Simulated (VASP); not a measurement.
# CdTe (e600) (R3m) in VASP: further runs

Runs on CdTe (e600). Level: PBEsol. Tasks: single point.

Everything below comes from runs of VASP 6.6.1. Logs are shortened: lines on timing, memory, paths and dates and some standing lists are left out, and cuts for length are marked.

### Step 1. The cell of the first run

The structure is trigonal, space group R3m (No. 160). The conventional cell has a = 4.521 Å, b = 4.521 Å, c = 11.343 Å, α = 90.00°, β = 90.00°, γ = 120.00°. Cd (site symmetry 3m) has 4 Te at 2.79 to 2.80 Å within 3.7 Å. Within 3.7 Å of Te (site symmetry 3m) lie 4 Cd at 2.79 to 2.80 Å.

### Step 2. Single point, PBEsol (strained cell)

INCAR reads:

```
SYSTEM = CdTe
PREC = Accurate
ENCUT = 500
EDIFF = 1E-6
ISMEAR = 0
SIGMA = 0.02
LREAL = .FALSE.
LASPH = .TRUE.
NELM = 120
ALGO = Normal
ISIF = 2
LWAVE = .FALSE.
LCHARG = .FALSE.
GGA = PS
NBANDS = 16
GGA_COMPAT = .FALSE.
```

KPOINTS reads:

```
Automatic mesh
0
G
  6 6 6
  0 0 0
```

POSCAR reads:

```
CdTe
1.0
    0.0519243942      3.2485199144      3.2485199144
    3.2485199144      0.0519243942      3.2485199144
    3.2485199144      3.2485199144      0.0519243942
Cd Te
1 1
Direct
    0.0016343232      0.0016343232      0.0016343232
    0.2483656768      0.2483656768      0.2483656768
```

Potentials or basis: VASP PAW PBE potentials, release 64 (Cd, Te).

Command:

```bash
$ cat potpaw_PBE.64/Cd/POTCAR potpaw_PBE.64/Te/POTCAR > POTCAR
$ mpirun -np 1 vasp_std > vasp.out
```

OUTCAR:

```text
SYSTEM = CdTe
   PREC = Accurate
   ENCUT = 500
   EDIFF = 1E-6
   ISMEAR = 0
   LREAL = .FALSE.
   LASPH = .TRUE.
   NELM = 120
   ISIF = 2
   GGA = PS

 ion  position               nearest neighbor table
   1  0.002  0.002  0.002-   2 2.79   2 2.79   2 2.79   2 2.80
   2  0.248  0.248  0.248-   1 2.79   1 2.79   1 2.79   1 2.80

  LATTYP: Found a trigonal (rhomboedric) cell.
 ALAT       =     4.5943943465
 COS(alpha) =     0.5159181103

  Lattice vectors:

 A1 = (   0.0519243942,   3.2485199144,   3.2485199144)
 A2 = (   3.2485199144,   0.0519243942,   3.2485199144)
 A3 = (   3.2485199144,   3.2485199144,   0.0519243942)

Analysis of symmetry for initial positions (statically):
=====================================================================
 Subroutine PRICEL returns:
 Original cell was already a primitive cell.

 Routine SETGRP: Setting up the symmetry group for a
 trigonal (rhombohedral) supercell.

 Subroutine GETGRP returns: Found  6 space group operations
 (whereof  6 operations were pure point group operations)
 out of a pool of 12 trial point group operations.

The static configuration has the point symmetry C_3v.

Analysis of symmetry for dynamics (positions and initial velocities):
=====================================================================
 Subroutine PRICEL returns:
 Original cell was already a primitive cell.

 Routine SETGRP: Setting up the symmetry group for a
 trigonal (rhombohedral) supercell.

 Subroutine GETGRP returns: Found  6 space group operations
 (whereof  6 operations were pure point group operations)
 out of a pool of 12 trial point group operations.

The dynamic configuration has the point symmetry C_3v.

 Subroutine INISYM returns: Found  6 space group operations
 (whereof  6 operations are pure point group operations),
 and found     1 'primitive' translations

----------------------------------------------------------------------------------------

                                     Primitive cell

  volume of cell :      66.9188

  direct lattice vectors                    reciprocal lattice vectors
     0.051924394  3.248519914  3.248519914    -0.157656581  0.155176242  0.155176242
     3.248519914  0.051924394  3.248519914     0.155176242 -0.157656581  0.155176242
     3.248519914  3.248519914  0.051924394     0.155176242  0.155176242 -0.157656581

  length of vectors
     4.594394347  4.594394347  4.594394347     0.270212749  0.270212749  0.270212749

  position of ions in fractional coordinates (direct lattice)
     0.001634323  0.001634323  0.001634323
     0.248365677  0.248365677  0.248365677

  ion indices of the primitive-cell ions
   primitive index   ion index
                 1           1
                 2           2

----------------------------------------------------------------------------------------

 KPOINTS: Automatic mesh

Automatic generation of k-mesh.
 Grid dimensions read from file:
 generate k-points for:    6    6    6

 Generating k-lattice:

  Cartesian coordinates                     Fractional coordinates (reciprocal lattice)
    -0.026276097  0.025862707  0.025862707     0.166666667  0.000000000  0.000000000
     0.025862707 -0.026276097  0.025862707     0.000000000  0.166666667  0.000000000
     0.025862707  0.025862707 -0.026276097     0.000000000  0.000000000  0.166666667

  Length of vectors
     0.045035458  0.045035458  0.045035458

  Shift w.r.t. Gamma in fractional coordinates (k-lattice)
     0.000000000  0.000000000  0.000000000

 Subroutine IBZKPT returns following result:
 ===========================================

 Found     32 irreducible k-points:

 Following reciprocal coordinates:
            Coordinates               Weight
  0.000000  0.000000  0.000000      1.000000
  0.166667  0.000000  0.000000      6.000000
  0.333333 -0.000000 -0.000000      6.000000
  0.500000  0.000000 -0.000000      3.000000
  0.166667  0.166667 -0.000000      6.000000
  0.333333  0.166667 -0.000000     12.000000
[... 16 lines left out ...]
  0.500000  0.500000  0.166667      6.000000
 -0.333333  0.500000  0.166667     12.000000
 [... further k-points ...]
   k-points           NKPTS =     32   k-points in BZ     NKDIM =     32   number of bands    NBANDS=     16
   number of dos      NEDOS =    301   number of ions     NIONS =      2
   total plane-waves  NPLWV =  46656
   dimension x,y,z NGX =    36 NGY =   36 NGZ =   36
   dimension x,y,z NGXF=    72 NGYF=   72 NGZF=   72
   ions per type =               1   1
   NGX,Y,Z   is equivalent  to a cutoff of  13.03, 13.03, 13.03 a.u.
   NGXF,Y,Z  is equivalent  to a cutoff of  26.05, 26.05, 26.05 a.u.
 SYSTEM =  CdTe
   PREC   = accura    normal or accurate (medium, high low for compatibility)
   ISTART =      0    job   : 0-new  1-cont  2-samecut
   ICHARG =      2    charge: 1-file 2-atom 10-const
   ISPIN  =      1    spin polarized calculation?
   LNONCOLLINEAR =      F non collinear calculations
   LSORBIT =      F    spin-orbit coupling
   LASPH  =      T    aspherical Exc in radial PAW
   ENCUT  =  500.0 eV  36.75 Ry    6.06 a.u.   8.38  8.38  8.38*2*pi/ulx,y,z
   NELM   =    120;   NELMIN=  2; NELMDL= -5     # of ELM steps
   EDIFF  = 0.1E-05   stopping-criterion for ELM
   LREAL  =      F    real-space projection
   EDIFFG = 0.1E-04   stopping-criterion for IOM
   NSW    =      0    number of steps for IOM
   IBRION =     -1    ionic relax: 0-MD 1-quasi-New 2-CG
   NFREE  =      0    steps in history (QN), initial steepest desc. (CG)
   ISIF   =      2    stress and relaxation
   ISYM   =      2    0-nonsym 1-usesym 2-fastsym
   POTIM  = 0.5000    time-step for ionic-motion
   TEBEG  =    0.0;   TEEND  =   0.0 temperature during run
   PSTRESS=    0.0 pullay stress
   NELECT =      18.0000    total number of electrons
   NUPDOWN=      -1.0000    fix difference up-down
   EMIN   =  10.00;   EMAX   =-10.00  energy-range for DOS
   EFERMI =   0.00;   METHOD = LEGACY
   ISMEAR =     0;   SIGMA  =   0.02  broadening in eV -4-tet -1-fermi 0-gaus
   EFERMI_NEDOS =   21; number of points for ismear=-14 and -15
   IALGO  =     38    algorithm
   IMIX   =      4    mixing-type and parameters
     AMIX     =   0.40;   BMIX     =  1.00
     AMIX_MAG =   1.60;   BMIX_MAG =  1.00
  volume/ion in A,a.u.               =      33.46       225.80
[... 32 lines left out ...]
 Fermi energy:         2.5542917856

 k-point     1 :       0.0000    0.0000    0.0000
  band No.  band energies     occupation
      1      -8.9396      2.00000
      2      -5.9552      2.00000
      3      -5.9478      2.00000
      4      -5.9478      2.00000
      5      -5.6734      2.00000
      6      -5.6734      2.00000
[... 8 lines left out ...]
     15      11.7420      0.00000
     16      11.7420      0.00000

 k-point     2 :       0.1667    0.0000    0.0000
  band No.  band energies     occupation
      1      -8.8324      2.00000
      2      -5.9341      2.00000
      3      -5.9285      2.00000
      4      -5.8644      2.00000
      5      -5.6755      2.00000
      6      -5.6740      2.00000
[... 8 lines left out ...]
     15      10.7451      0.00000
     16      10.8447      0.00000

 k-point     3 :       0.3333   -0.0000   -0.0000
  band No.  band energies     occupation
      1      -8.6173      2.00000
      2      -5.8979      2.00000
      3      -5.8963      2.00000
      4      -5.6732      2.00000
      5      -5.6675      2.00000
      6      -5.5733      2.00000
[... 8 lines left out ...]
     15      11.0753      0.00000
     16      11.3581      0.00000

 k-point     4 :       0.5000    0.0000   -0.0000
  band No.  band energies     occupation
      1      -8.5118      2.00000
      2      -5.8843      2.00000
      3      -5.8838      2.00000
      4      -5.6670      2.00000
      5      -5.6593      2.00000
      6      -5.3023      2.00000
[... 8 lines left out ...]
     15      12.4565      0.00000
     16      12.8892      0.00000

 k-point     5 :       0.1667    0.1667   -0.0000
  band No.  band energies     occupation
      1      -8.7987      2.00000
      2      -5.9128      2.00000
      3      -5.9088      2.00000
      4      -5.8686      2.00000
      5      -5.6826      2.00000
      6      -5.6653      2.00000
[... 8 lines left out ...]
     15      11.4902      0.00000
     16      11.9824      0.00000

 k-point     6 :       0.3333    0.1667   -0.0000
  band No.  band energies     occupation
      1      -8.6215      2.00000
      2      -5.8845      2.00000
      3      -5.8723      2.00000
      4      -5.7301      2.00000
      5      -5.6596      2.00000
      6      -5.6022      2.00000
[... 8 lines left out ...]
     15      12.0467      0.00000
     16      12.1047      0.00000

 k-point     7 :       0.5000    0.1667    0.0000
  band No.  band energies     occupation
      1      -8.4814      2.00000
      2      -5.8706      2.00000
      3      -5.8552      2.00000
      4      -5.6891      2.00000
      5      -5.6615      2.00000
      6      -5.2811      2.00000
[... 8 lines left out ...]
     15      12.3226      0.00000
     16      12.6945      0.00000

 k-point     8 :      -0.3333    0.1667   -0.0000
  band No.  band energies     occupation
      1      -8.5138      2.00000
      2      -5.8723      2.00000
      3      -5.8697      2.00000
      4      -5.6798      2.00000
      5      -5.6739      2.00000
      6      -5.3673      2.00000
[... 8 lines left out ...]
     15      11.5328      0.00000
     16      12.8093      0.00000

 k-point     9 :      -0.1667    0.1667    0.0000
  band No.  band energies     occupation
      1      -8.6884      2.00000
      2      -5.9093      2.00000
      3      -5.8936      2.00000
      4      -5.7326      2.00000
      5      -5.6852      2.00000
      6      -5.6462      2.00000
[... 8 lines left out ...]
     15      11.3637      0.00000
     16      12.1207      0.00000
[... 172 lines left out ...]
 k-point    19 :       0.3333    0.3333    0.1667
  band No.  band energies     occupation
      1      -8.6288      2.00000
      2      -5.8822      2.00000
      3      -5.8707      2.00000
      4      -5.7338      2.00000
      5      -5.6603      2.00000
      6      -5.6127      2.00000
[... 8 lines left out ...]
     15      12.1580      0.00000
     16      12.1597      0.00000

 k-point    20 :       0.5000    0.3333    0.1667
  band No.  band energies     occupation
      1      -8.4897      2.00000
      2      -5.8484      2.00000
      3      -5.8403      2.00000
      4      -5.7186      2.00000
      5      -5.6612      2.00000
      6      -5.3652      2.00000
[... 8 lines left out ...]
     15      12.5526      0.00000
     16      13.6574      0.00000

 k-point    21 :      -0.3333    0.3333    0.1667
  band No.  band energies     occupation
      1      -8.4192      2.00000
      2      -5.8415      2.00000
      3      -5.8262      2.00000
      4      -5.7005      2.00000
      5      -5.6695      2.00000
      6      -5.1504      2.00000
[... 8 lines left out ...]
     15      12.9249      0.00000
     16      13.7343      0.00000

 k-point    22 :      -0.1667    0.3333    0.1667
  band No.  band energies     occupation
      1      -8.4824      2.00000
      2      -5.8506      2.00000
      3      -5.8418      2.00000
      4      -5.7199      2.00000
      5      -5.6590      2.00000
      6      -5.3451      2.00000
[... 8 lines left out ...]
     15      12.7179      0.00000
     16      13.8508      0.00000

 k-point    23 :       0.5000    0.5000    0.1667
  band No.  band energies     occupation
      1      -8.4233      2.00000
      2      -5.8209      2.00000
      3      -5.8011      2.00000
      4      -5.7457      2.00000
      5      -5.6510      2.00000
      6      -5.2336      2.00000
[... 8 lines left out ...]
     15      12.9744      0.00000
     16      13.7315      0.00000

 k-point    24 :      -0.3333    0.5000    0.1667
  band No.  band energies     occupation
      1      -8.3882      2.00000
      2      -5.8151      2.00000
      3      -5.8070      2.00000
      4      -5.7252      2.00000
      5      -5.6599      2.00000
      6      -5.1040      2.00000
[... 8 lines left out ...]
     15      13.3975      0.00000
     16      13.7212      0.00000

 [... further k-points ...]
[... 5 lines left out ...]
  --------------------------------------------------------------------------------------
  -------------------------------------------------------------------------------------
  Total        0.4507828      0.4507828      0.4507828     -0.1370196     -0.1370196     -0.1370196
  in kB       10.7926962     10.7926962     10.7926962     -3.2805402     -3.2805402     -3.2805402
  external PRESSURE =      10.7926962 kB  Pullay stress =       0.0000000 kB

 VOLUME and BASIS-vectors are now :
 -----------------------------------------------------------------------------
  energy-cutoff  :      500.00
  volume of cell :       66.92
      direct lattice vectors                 reciprocal lattice vectors
     0.051924394  3.248519914  3.248519914    -0.157656581  0.155176242  0.155176242
     3.248519914  0.051924394  3.248519914     0.155176242 -0.157656581  0.155176242
     3.248519914  3.248519914  0.051924394     0.155176242  0.155176242 -0.157656581

 POSITION                                       TOTAL-FORCE (eV/Angst)
 -----------------------------------------------------------------------------------
      0.01070      0.01070      0.01070         0.002127      0.002127      0.002127
      1.62654      1.62654      1.62654        -0.002127     -0.002127     -0.002127
 -----------------------------------------------------------------------------------
    total drift:                                0.000171      0.000171      0.000171

  FREE ENERGIE OF THE ION-ELECTRON SYSTEM (eV)
  ---------------------------------------------------
  free  energy   TOTEN  =        -5.4748431145 eV

  energy  without entropy=       -5.4748431145  energy(sigma->0) =       -5.47484311
```

Wall time 31 s (1 thread of Intel Xeon 8259CL, shared host); peak memory 0.22 GiB.

Results:

| Item | Value |
| --- | --- |
| Free energy | -5.4748 eV |
| Pressure | 1.1 GPa |
| Largest force | 0.004 eV/Å |
| Band gap on the k mesh | 0.66 eV, direct |

Forces in eV/Å, atoms in the order of the input:
```
Cd   0.002  0.002  0.002
Te  -0.002 -0.002 -0.002
```

Caveat: the cell differs from its parent crystal (strained cell); the PAW data sets were made with another functional, which shifts forces and pressure a little; spin-orbit coupling is left out, which moves the levels of the heavy elements.

### Step 3. Single point, PBEsol (strained cell)

INCAR reads:

```
PREC = Accurate
ENCUT = 500
EDIFF = 1E-6
ISMEAR = 0
SIGMA = 0.02
LREAL = False
LASPH = True
NELM = 120
ALGO = Normal
ISIF = 2
LWAVE = False
LCHARG = True
GGA = PS
LELF = True
LVHAR = True
NBANDS = 16
GGA_COMPAT = False
```

KPOINTS reads:

```
Automatic mesh
0
Gamma
  6 6 6
```

POSCAR reads:

```
CdTe
1.0
    0.0556049481      3.2522004683      3.2522004683
    3.2522004683      0.0556049481      3.2522004683
    3.2522004683      3.2522004683      0.0556049481
Cd Te
1 1
Direct
    0.0017612272      0.0017612272      0.0017612272
    0.2482387728      0.2482387728      0.2482387728
```

Potentials or basis: VASP PAW PBE potentials, release 64 (Cd, Te).

Command:

```bash
$ cat potpaw_PBE.64/Cd/POTCAR potpaw_PBE.64/Te/POTCAR > POTCAR
$ mpirun -np 1 vasp_std > vasp.out
```

Wall time 45 s (1 thread of Intel Xeon 8259CL, shared host); peak memory 0.22 GiB.

The run converged. Its results:

```yaml
Free_energy: -5.4751 eV
Pressure: 1.0 GPa
Band_gap_on_the_k_mesh: 0.65 eV, direct
```

Stress tensor (GPa, compression positive):
```
 1.00 -0.35 -0.35
-0.35  1.00 -0.35
-0.35 -0.35  1.00
```

Levels at points of the mesh, in eV from the valence-band top:
| k point | band 6 | band 7 | band 8 | band 9 | band 10 | band 11 | band 12 | band 13 |
| --- | --- | --- | --- | --- | --- | --- | --- | --- |
| (0.00, 0.00, 0.00) | -8.09 | -0.15 | 0.00 | 0.00 | 0.65 | 4.34 | 4.57 | 4.57 |
| (0.50, 0.00, 0.00) | -7.72 | -4.59 | -0.94 | -0.82 | 1.63 | 5.02 | 5.05 | 6.87 |
| (0.50, 0.50, 0.00) | -7.59 | -4.47 | -2.06 | -1.91 | 2.33 | 2.61 | 8.67 | 9.06 |
| (0.50, 0.50, 0.50) | -7.76 | -4.67 | -0.77 | -0.77 | 1.88 | 5.19 | 5.19 | 6.93 |

Caveat: the cell differs from its parent crystal (strained cell); the PAW data sets were made with another functional, which shifts forces and pressure a little; spin-orbit coupling is left out, which moves the levels of the heavy elements.

### Step 4. Single point, PBEsol (strained cell)

INCAR reads:

```
SYSTEM = CdTe
PREC = Accurate
ENCUT = 500
EDIFF = 1E-6
ISMEAR = 0
SIGMA = 0.02
LREAL = .FALSE.
LASPH = .TRUE.
NELM = 120
ALGO = Normal
ISIF = 2
LWAVE = .FALSE.
LCHARG = .FALSE.
GGA = PS
NBANDS = 16
GGA_COMPAT = .FALSE.
```

KPOINTS reads:

```
regular mesh
0
G
  6 6 6
  0 0 0
```

POSCAR reads:

```
CdTe
1.0
    0.0598912035      3.2564867236      3.2564867236
    3.2564867236      0.0598912035      3.2564867236
    3.2564867236      3.2564867236      0.0598912035
Cd Te
1 1
Direct
    0.0018819961      0.0018819961      0.0018819961
    0.2481180039      0.2481180039      0.2481180039
```

Command:

```bash
$ cat potpaw_PBE.64/Cd/POTCAR potpaw_PBE.64/Te/POTCAR > POTCAR
$ mpirun -np 1 vasp_std > vasp.out
```

It took 55 s on 1 thread of Intel Xeon 8259CL, shared host; peak memory 0.22 GiB.

It converged, with:

```
Free energy            : -5.4753 eV
Pressure               : 0.9 GPa
Band gap on the k mesh : 0.64 eV, direct
```

Stress tensor (GPa, compression positive):
```
 0.91 -0.38 -0.38
-0.38  0.91 -0.38
-0.38 -0.38  0.91
```

Levels at points of the mesh, in eV from the valence-band top:
```tsv
k point	band 6	band 7	band 8	band 9	band 10	band 11	band 12	band 13
(0.00, 0.00, 0.00)	-8.08	-0.16	0.00	0.00	0.64	4.33	4.57	4.57
(0.50, 0.00, 0.00)	-7.71	-4.58	-0.95	-0.82	1.62	5.02	5.05	6.86
(0.50, 0.50, 0.00)	-7.59	-4.47	-2.06	-1.90	2.33	2.62	8.64	9.04
(0.50, 0.50, 0.50)	-7.77	-4.67	-0.77	-0.77	1.89	5.19	5.19	6.93
```

Caveat: the cell differs from its parent crystal (strained cell); the PAW data sets were made with another functional, which shifts forces and pressure a little; spin-orbit coupling is left out, which moves the levels of the heavy elements.

### Step 5. Single point, PBEsol

This run uses another cell than the first one, of 33.58 Å³/atom, 1.004 times its volume.

INCAR reads:

```
PREC = Accurate
ENCUT = 500
EDIFF = 1E-6
ISMEAR = 0
SIGMA = 0.01
LREAL = F
LASPH = T
NELM = 120
ALGO = Normal
ISIF = 2
LWAVE = F
LCHARG = F
GGA = PS
NBANDS = 16
GGA_COMPAT = F
```

KPOINTS reads:

```
regular mesh
0
Gamma
  6 6 6
```

POSCAR is that of step 4.

Command:

```bash
$ cat potpaw_PBE.64/Cd/POTCAR potpaw_PBE.64/Te/POTCAR > POTCAR
$ mpirun -np 1 vasp_std > vasp.out
```

It took 65 s on 1 thread of Intel Xeon 8259CL, shared host; peak memory 0.22 GiB.

Results (log left out):

* Free energy: -5.4753 eV
* Pressure: 0.9 GPa
* Band gap on the k mesh: 0.64 eV, direct

Stress tensor (GPa, compression positive):
```
 0.91 -0.38 -0.38
-0.38  0.91 -0.38
-0.38 -0.38  0.91
```

Levels at points of the mesh, in eV from the valence-band top:
```
           k point  band 6  band 7  band 8  band 9  band 10  band 11  band 12  band 13
(0.00, 0.00, 0.00)   -8.08   -0.16    0.00    0.00     0.64     4.33     4.57     4.57
(0.50, 0.00, 0.00)   -7.71   -4.58   -0.95   -0.82     1.62     5.02     5.05     6.86
(0.50, 0.50, 0.00)   -7.59   -4.47   -2.06   -1.90     2.33     2.62     8.64     9.04
(0.50, 0.50, 0.50)   -7.77   -4.67   -0.77   -0.77     1.89     5.19     5.19     6.93
```

Caveat: the PAW data sets were made with another functional, which shifts forces and pressure a little; spin-orbit coupling is left out, which moves the levels of the heavy elements. PBEsol gaps usually lie below the measured ones, often by a third to a half.

### Step 6. Overview

```csv
cell,smearing,gap on the mesh (eV),pressure (GPa)
"a = 4.594 Å, angles 58.9°, 2 atoms",gaussian 0.02 eV,0.66,1.1
"a = 4.600 Å, angles 58.9°, 2 atoms",gaussian 0.02 eV,0.65,1.0
"a = 4.606 Å, angles 58.8°, 2 atoms",gaussian 0.02 eV,0.64,0.9
"a = 4.606 Å, angles 58.8°, 2 atoms",gaussian 0.01 eV,0.64,0.9
```

Alike in all rows: task single point; level PBEsol; potentials or basis VASP PAW PBE potentials, release 64 (Cd, Te); no spin polarisation; k mesh 6 × 6 × 6; cutoff (eV) 500.

Caveats: the PAW data sets were made with another functional, which shifts forces and pressure a little; spin-orbit coupling is left out, which moves the levels of the heavy elements.

Absolute energies hang on the potentials; compare differences alone.
